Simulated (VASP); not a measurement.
# Al in VASP: notebook, part 2 of 2

VASP 6.6.1. The steps go on from the part before.

## 3. Single point, PBE+D3(BJ)

File INCAR:

```
SYSTEM = Al
ALGO = Normal
EDIFF = 1E-6
ENCUT = 400
GGA = PE
GGA_COMPAT = .FALSE.
ISIF = 2
ISMEAR = -1
IVDW = 12
LASPH = .TRUE.
LCHARG = .FALSE.
LREAL = .FALSE.
LWAVE = .FALSE.
NBANDS = 44
NELM = 120
NELMDL = -8
PREC = Accurate
SIGMA = 0.1
```

File KPOINTS:

```
k-points
0
G
  3 2 1
  0 0 0
```

File POSCAR:

```
Al
1.0
    5.7275650000      0.0000000000      0.0000000000
    4.2956740000      7.4403250000      0.0000000000
    0.0000000000      0.0000000000     16.6765370000
Al
19
Direct
    0.1666684695      0.1111107378      0.0599644878
    0.6666715249      0.1111107378      0.0599644878
    0.1666708227      0.4444429511      0.0599644878
    0.6666738781      0.4444429511      0.0599644878
    0.1666731759      0.7777751644      0.0599644878
    0.6666762313      0.7777751644      0.0599644878
   -0.1119362306      0.2271406155      0.2177490447
    0.3077845644      0.2461182811      0.2168735631
   -0.1837100622      0.5770715661      0.2115427202
    0.3735290049      0.5081364053      0.1934634271
   -0.2386463843      0.9053905575      0.1995258368
    0.2531407410      0.8943695336      0.1953043369
    0.1714071931      0.0339770104      0.3573883475
    0.6219882080      0.0335738022      0.3551576685
    0.1588354670      0.3550920155      0.3942545146
    0.6163222643      0.3875233945      0.3671205838
    0.0468986254      0.6922278261      0.3338702753
    0.5694381720      0.7290138536      0.3317295431
    0.5015144127      0.8715613901      0.4778150284
```

Potentials or basis: VASP PAW PBE potentials, release 64 (Al).

Launch:

```
$ cat potpaw_PBE.64/Al/POTCAR > POTCAR
$ mpirun -np 1 vasp_std > vasp.out
```

It took 2.3 min on 1 thread of Intel Xeon 8481C, shared host; peak memory 0.53 GiB.

Results (log left out):

| Property | Result |
| --- | --- |
| Free energy | -68.5817 eV |
| Largest force | 2.179 eV/Å |
| Band gap on the k mesh | zero (an odd number of electrons rules out a gap without spin polarisation) |
| Dispersion energy per atom | -0.223 eV |

Forces in eV/Å, atoms in the order of the input:
```
Al   0.100 -0.001  0.316
Al  -0.023  0.131  0.320
Al  -0.076 -0.039  0.137
Al   0.208  0.011  0.050
Al  -0.177 -0.202 -0.093
Al  -0.195 -0.008  0.122
Al  -1.549  0.332  0.049
Al   0.672 -0.914  0.255
Al   0.210 -0.980 -1.291
Al   0.644  1.250  0.584
Al   0.250  0.306  0.009
Al   0.474 -0.600  0.390
Al  -1.892  1.008 -0.394
Al   1.433  0.423 -0.227
Al  -0.246  0.172 -0.629
Al   0.053 -0.147 -0.492
Al   0.990  0.014  0.170
Al  -1.072 -0.631  0.728
Al   0.195 -0.123 -0.005
```

Levels at points of the mesh, in eV from the Fermi level:
```
           k point  band 24  band 25  band 26  band 27  band 28  band 29  band 30  band 31  band 32  band 33
(0.00, 0.00, 0.00)    -1.12    -0.97    -0.65    -0.52    -0.26    -0.17     0.06     0.31     0.49     0.55
(0.00, 0.50, 0.00)    -1.47    -1.30    -0.99    -0.78    -0.63    -0.35    -0.23    -0.05     0.16     0.67
```

Caveat: the k points lie up to 0.42 Å⁻¹ apart, too coarse for converged energies and pressures of a metal; the atoms stand as in a frame of molecular dynamics; there is no dipole correction, which matters where the two faces differ.

## 4. Single point, PBE+D3(BJ)

File INCAR:

```
SYSTEM = Al
ALGO = Normal
EDIFF = 1E-6
ENCUT = 400
GGA = PE
GGA_COMPAT = .False.
ISIF = 2
ISMEAR = -1
IVDW = 12
LASPH = .True.
LCHARG = .False.
LREAL = .False.
LWAVE = .False.
NBANDS = 44
NELM = 120
NELMDL = -8
PREC = Accurate
SIGMA = 0.1
```

File KPOINTS:

```
k-points
0
Gamma
  3 2 1
  0 0 0
```

File POSCAR:

```
Al
1.0
    5.7275650000      0.0000000000      0.0000000000
    4.2956740000      7.4403250000      0.0000000000
    0.0000000000      0.0000000000     16.6765370000
Al
19
Direct
    0.1666684695      0.1111107378      0.0599644878
    0.6666715249      0.1111107378      0.0599644878
    0.1666708227      0.4444429511      0.0599644878
    0.6666738781      0.4444429511      0.0599644878
    0.1666731759      0.7777751644      0.0599644878
    0.6666762313      0.7777751644      0.0599644878
   -0.1380494589      0.2282964790      0.2063078204
    0.3673769552      0.2158507861      0.2188284054
   -0.2511199146      0.5837513818      0.2151285965
    0.2717159080      0.5888318051      0.1948366139
   -0.2094070814      0.9148256293      0.1966715272
    0.2998887313      0.9142611378      0.2100915796
   -0.1301800526      0.0372967579      0.3491072517
    0.3747726626      0.0507639115      0.3487174825
   -0.0908238635      0.3543796810      0.3615678723
    0.3702810229      0.3590568960      0.3537245173
   -0.0679420507      0.6909375599      0.3334924991
    0.3945693533      0.6719733345      0.3495809712
    0.3054187335      0.9492327284      0.4757522500
```

Potentials or basis: VASP PAW PBE potentials, release 64 (Al).

Launch:

```
$ cat potpaw_PBE.64/Al/POTCAR > POTCAR
$ mpirun -np 1 vasp_std > vasp.out
```

OUTCAR:

```text
SYSTEM = Al
   EDIFF = 1E-6
   ENCUT = 400
   GGA = PE
   ISIF = 2
   ISMEAR = -1
   IVDW = 12
   LASPH = .True.
   LREAL = .False.
   NELM = 120
   NELMDL = -8
   PREC = Accurate
 IVDW          = 12

 ion  position               nearest neighbor table
   1  0.167  0.111  0.060-   4 2.86   2 2.86   3 2.86   5 2.86   2 2.86   6 2.86   7 2.87  12 2.90
                             8 3.19
   2  0.667  0.111  0.060-  11 2.71   1 2.86   3 2.86   4 2.86   6 2.86   5 2.86   1 2.86   8 3.04
                             7 3.06
   3  0.167  0.444  0.060-  10 2.78   6 2.86   4 2.86   2 2.86   5 2.86   1 2.86   4 2.86   8 3.15
                             9 3.32
   4  0.667  0.444  0.060-   1 2.86   3 2.86   5 2.86   6 2.86   2 2.86   3 2.86   7 2.93  10 2.98
                             9 2.99
   5  0.167  0.778  0.060-  10 2.66   6 2.86   4 2.86   3 2.86   1 2.86   2 2.86   6 2.86  11 2.95
                            12 3.02
   6  0.667  0.778  0.060-  11 2.81   3 2.86   5 2.86   4 2.86   2 2.86   5 2.86   1 2.86   9 2.99
                            12 3.10
   7  0.862  0.228  0.206-  12 2.61   9 2.79   8 2.85  15 2.87   1 2.87  13 2.88   8 2.90  11 2.92
                             4 2.93   2 3.06  10 3.25
   8  0.367  0.216  0.219-  11 2.54  16 2.57  14 2.58  12 2.81   7 2.85   7 2.90  10 3.00   2 3.04
                             3 3.15   1 3.19  15 3.29  13 3.31
[... 253 lines left out ...]
      5      -5.3432      2.00000
      6      -4.8767      2.00000
[... 161 lines left out ...]
     39       3.4387      0.00000
     40       3.5917      0.00000
 [bands above 40 left out]

------------------------ aborting loop because EDIFF is reached ----------------------------------------

 Edisp (eV)   -4.35728

 E8    (eV) :    -2.0201

  FORCE on cell =-STRESS in cart. coord.  units (eV):
  Direction    XX          YY          ZZ          XY          YZ          ZX
  --------------------------------------------------------------------------------------
  -------------------------------------------------------------------------------------
  Total      -7.09518    -7.22722    -2.45769    -0.17595    -1.28818     0.36494
  in kB     -15.99581   -16.29349    -5.54078    -0.39667    -2.90416     0.82275
  external pressure =      -12.61 kB  Pullay stress =        0.00 kB

 VOLUME and BASIS-vectors are now :
 -----------------------------------------------------------------------------
  energy-cutoff  :      400.00
  volume of cell :      710.67
      direct lattice vectors                 reciprocal lattice vectors
     5.727565000  0.000000000  0.000000000     0.174594265 -0.100802054  0.000000000
     4.295674000  7.440325000  0.000000000     0.000000000  0.134402731  0.000000000
     0.000000000  0.000000000 16.676537000     0.000000000  0.000000000  0.059964488

 POSITION                                       TOTAL-FORCE (eV/Angst)
 -----------------------------------------------------------------------------------
      1.43190      0.82670      1.00000         0.084929      0.023569      0.355934
      4.29570      0.82670      1.00000        -0.071505      0.239763      0.166247
      2.86380      3.30680      1.00000        -0.174580     -0.116983      0.370530
      5.72760      3.30680      1.00000         0.102551      0.098207      0.455275
      4.29570      5.78690      1.00000         0.056031      0.238656     -0.083130
      7.15950      5.78690      1.00000        -0.221844     -0.070947      0.349303
[... 11 lines left out ...]
      5.14650      4.99970      5.82980         0.822002      0.282714      0.170853
      5.82690      7.06260      7.93390        -0.766699     -0.638929      0.601946
 -----------------------------------------------------------------------------------
    total drift:                               -0.000050     -0.000053     -0.000052

  FREE ENERGIE OF THE ION-ELECTRON SYSTEM (eV)
  ---------------------------------------------------
  free  energy   TOTEN  =       -69.5391078031 eV

  energy  without entropy=      -69.2685442275  energy(sigma->0) =      -69.40382602
```

stdout:

```text
POSCAR found type information on POSCAR Al
 POSCAR found :  1 types and      19 ions
 scaLAPACK will be used
 -----------------------------------------------------------------------------
|                                                                             |
|                                                                             |
[... 24 lines left out ...]
|     Results are often still useful ...                                      |
|                                                                             |
 -----------------------------------------------------------------------------

 POSCAR, INCAR and KPOINTS ok, starting setup
 FFT: planning ... GRIDC
 FFT: planning ... GRID_SOFT
 FFT: planning ... GRID
 WAVECAR not read
 entering main loop
```

Wall time 2.8 min (1 thread of Intel Xeon 8481C, shared host); peak memory 0.53 GiB.

What came out:

- Free energy: -69.5391 eV
- Largest force: 1.806 eV/Å
- Band gap on the k mesh: zero (an odd number of electrons rules out a gap without spin polarisation)
- Dispersion energy per atom: -0.229 eV

Forces in eV/Å, atoms in the order of the input:
```
Al   0.085  0.024  0.356
Al  -0.072  0.240  0.166
Al  -0.175 -0.117  0.371
Al   0.103  0.098  0.455
Al   0.056  0.239 -0.083
Al  -0.222 -0.071  0.349
Al  -0.394  0.458 -0.155
Al  -0.366  1.125 -1.365
Al   0.304 -0.348 -0.752
Al  -0.196 -0.604  0.517
Al   0.399 -0.826  0.015
Al  -0.116 -0.452 -0.340
Al   0.354 -0.146  0.026
Al   0.496 -0.589 -0.989
Al  -0.682  0.563 -0.253
Al   0.958  0.537  0.340
Al  -0.588  0.225  0.570
Al   0.822  0.283  0.171
Al  -0.767 -0.639  0.602
```

Caveat: the k points lie up to 0.42 Å⁻¹ apart, too coarse for converged energies and pressures of a metal; the atoms stand as in a frame of molecular dynamics; there is no dipole correction, which matters where the two faces differ.

## 5. The runs side by side

```csv
cell,gap on the mesh (eV),largest force (eV/Å)
"as given, atomic positions A",none,2.31
"as given, atomic positions B",none,2.18
"as given, atomic positions C",none,1.81
```

Alike in all rows: task single point; level PBE+D3(BJ); potentials or basis VASP PAW PBE potentials, release 64 (Al); no spin polarisation; k mesh 3 × 2 × 1; cutoff (eV) 400; smearing fermi-dirac 0.1 eV.

Caveats: all runs use coarse meshes; the atoms stand as in a frame of molecular dynamics; there is no dipole correction, which matters where the two faces differ.

Absolute energies hang on the potentials; compare differences alone.
